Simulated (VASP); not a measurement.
Ga3Se: single point with PBEsol

Crystal: Ga3Se.

```xyz
4
Lattice="8.3761 0.0000 0.0000 0.0000 8.3761 0.0000 0.0000 0.0000 8.3761" Properties=species:S:1:pos:R:3 pbc="T T T"
Ga    0.0000    4.1881    4.1881
Ga    4.1881    0.0000    4.1881
Ga    4.1881    4.1881    0.0000
Se    0.0000    0.0000    0.0000
```

```json
{
  "Program": "VASP 6.6.1",
  "Task": "single point",
  "Functional": "PBEsol",
  "Potentials or basis": "VASP PAW PBE potentials, release 64 (Ga_d, Se)",
  "Cutoff": "500 eV",
  "k mesh": "4 × 4 × 4",
  "Occupations": "gaussian, width 0.1 eV",
  "Spin": "no spin polarisation"
}
```

| Property | Result |
| --- | --- |
| Pressure | -0.9 GPa |
| Band gap on the k mesh | zero (an odd number of electrons rules out a gap without spin polarisation) |

Levels at points of the mesh, in eV from the Fermi level:
| k point | band 19 | band 20 | band 21 | band 22 | band 23 | band 24 | band 25 | band 26 | band 27 | band 28 |
| --- | --- | --- | --- | --- | --- | --- | --- | --- | --- | --- |
| (0.00, 0.00, 0.00) | -6.22 | -0.19 | -0.19 | -0.19 | 0.18 | 0.18 | 0.18 | 0.61 | 0.61 | 0.64 |
| (0.50, 0.00, 0.00) | -6.22 | -0.10 | -0.10 | -0.10 | 0.17 | 0.17 | 0.26 | 0.32 | 0.55 | 0.55 |
| (0.50, 0.50, 0.00) | -6.25 | -0.15 | -0.15 | -0.09 | -0.07 | 0.13 | 0.34 | 0.50 | 0.50 | 0.54 |
| (0.50, 0.50, 0.50) | -6.25 | -0.35 | -0.24 | -0.24 | -0.24 | 0.36 | 0.36 | 0.36 | 0.74 | 0.74 |

Run time: 6.8 min on 1 thread of Intel(R) Xeon(R) Processor (Emerald Rapids) (shared host), peak memory 0.62 GiB.

Caveat: the nearest neighbours stand farther apart than a usual bond; the PAW data sets were made with another functional, which shifts forces and pressure a little.
